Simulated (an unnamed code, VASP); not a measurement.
## Two plane-wave programs on HfN

INCAR

```
  PREC = Accurate
  ENCUT = 600
  EDIFF = 1E-7
  ISMEAR = -1
  SIGMA = 0.1
  LREAL = F
  LASPH = T
  NELM = 60
  ALGO = Normal
  ISIF = 3
  LWAVE = F
  LCHARG = F
  GGA = PE
  IBRION = 2
  NSW = 60
  EDIFFG = -0.005
```

KPOINTS

```
regular mesh
0
Gamma
  15 15 15
```

The input POSCAR:

```
HfN
1.0
    0.0000000000      2.1544346900      2.1544346900
    2.1544346900      0.0000000000      2.1544346900
    2.1544346900      2.1544346900      0.0000000000
Hf N
1 1
Direct
    0.0000000000      0.0000000000      0.0000000000
    0.5000000000      0.5000000000      0.5000000000
```

Input for the unnamed code:

```yaml
crystal:
  lattice:
    - [0.0, 2.15443469, 2.15443469]
    - [2.15443469, 0.0, 2.15443469]
    - [2.15443469, 2.15443469, 0.0]
  atoms:
    - { symbol: Hf, position: [0.0, 0.0, 0.0] }
    - { symbol: "N", position: [0.5, 0.5, 0.5] }
kpoints:
  mp_grid: { grid: [15, 15, 15] }
scf:
  occupations: { method: fermi_dirac, width: 0.1 }
hamiltonian:
  xc: pbe
  pseudopotentials: { kind: paw }
output:
  forces: true
  stress: true
relax:
  f_tol: 0.005
  max_steps: 40
  cell: {}
```

Alike in both runs: task relaxation of cell and atoms; functional PBE; k mesh 15 × 15 × 15; occupations fermi-dirac, width 0.1 eV; no spin polarisation.

|  | VASP | unnamed code |
| --- | --- | --- |
| version | VASP 6.6.1 | unnamed code |
| potentials or method | VASP PAW PBE potentials, release 64 (Hf_pv, N) | PAW with the unnamed code's default frozen-core files, scalar-relativistic |
| plane-wave cutoff (eV) | 600 | 420 |
| valence electrons in the cell | 15 | 31 |

The unnamed code gave:

| Property | Result |
| --- | --- |
| relaxed volume (Å³/atom) | 11.76 |
| relaxed cell length with the largest relative difference (Å) | 3.216 |

Which values does VASP return?

Relaxed volume (Å³/atom): 11.66; relaxed cell length with the largest relative difference (Å): 3.207.

VASP's potentials hold 15 valence electrons a cell and the unnamed code's 31, so a difference there can come from the potentials and not from the codes.

Neither program's run includes spin-orbit coupling. Noted on VASP's run: the volume moved by over 15 %.

Cost of the runs:

- unnamed code: 28 s of wall time on 1 thread of an Arm Neoverse V1, started by `dft run input.yaml --threads 1 --pin off --max-ram 2048MiB --backend cpu --events-out ev --progress --plain --runs-dir out`.

Each run was timed once on a host shared with other jobs, which can slow it. The unnamed code's time covers its whole relaxation, of 8 steps. The unnamed code was a development build. These times show the scale of the cost.
